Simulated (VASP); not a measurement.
# BaCaS2: single point with PBE

The system is BaCaS2.

```
Ca Ba S
1.0
     2.13736    1.23401    7.04183
    -2.13736    1.23401    7.04183
     0.00000   -2.46801    7.04183
Ca Ba S
1 1 2
Direct
  0.00000 0.00000 0.00000
  0.50000 0.50000 0.50000
  0.25909 0.25909 0.25909
  0.74091 0.74091 0.74091
```

* Program: VASP 6.6.1
* Task: single point
* Functional: PBE
* Potentials or basis: VASP PAW PBE potentials, release 64 (Ca_sv, Ba_sv, S)
* Cutoff: 500 eV
* k mesh: 4 × 4 × 4
* Occupations: gaussian, width 0.01 eV
* Spin: no spin polarisation
* Dipole correction: no
* Further INCAR settings: ALGO = Normal; EDIFF = 1e-06; NBANDS = 24

```
Pressure               : 0.7 GPa
Largest force          : 0.033 eV/Å
Band gap on the k mesh : 2.05 eV (least direct gap 2.50 eV)
```

Forces on the atoms (eV/Å):
```
Ca   0.000  0.000  0.000
Ba   0.000  0.000  0.000
S    0.000  0.000  0.033
S    0.000  0.000 -0.033
```

Stress tensor (GPa, compression positive):
```
0.78 0.00 0.00
0.00 0.78 0.00
0.00 0.00 0.61
```

Levels at points of the mesh, in eV from the valence-band top:
| k point | band 13 | band 14 | band 15 | band 16 | band 17 | band 18 | band 19 | band 20 |
| --- | --- | --- | --- | --- | --- | --- | --- | --- |
| (0.00, 0.00, 0.00) | -1.15 | -0.08 | -0.08 | 0.00 | 3.45 | 3.81 | 3.93 | 3.93 |
| (0.50, 0.00, 0.00) | -1.38 | -1.08 | -0.63 | -0.59 | 3.06 | 3.87 | 5.79 | 6.00 |
| (0.50, 0.50, 0.00) | -1.20 | -1.13 | -0.58 | -0.46 | 2.05 | 5.37 | 5.51 | 5.58 |
| (0.50, 0.50, 0.50) | -0.74 | -0.74 | -0.64 | -0.64 | 3.68 | 4.25 | 4.69 | 4.69 |

Run time: 2.1 min on 1 thread of Intel(R) Xeon(R) Processor (Emerald Rapids), on a shared host, peak memory 0.41 GiB.

Caveat: the k points lie up to 0.43 Å⁻¹ apart; spin-orbit coupling is left out, which moves the levels of the heavy elements. A k mesh can miss the band edges.
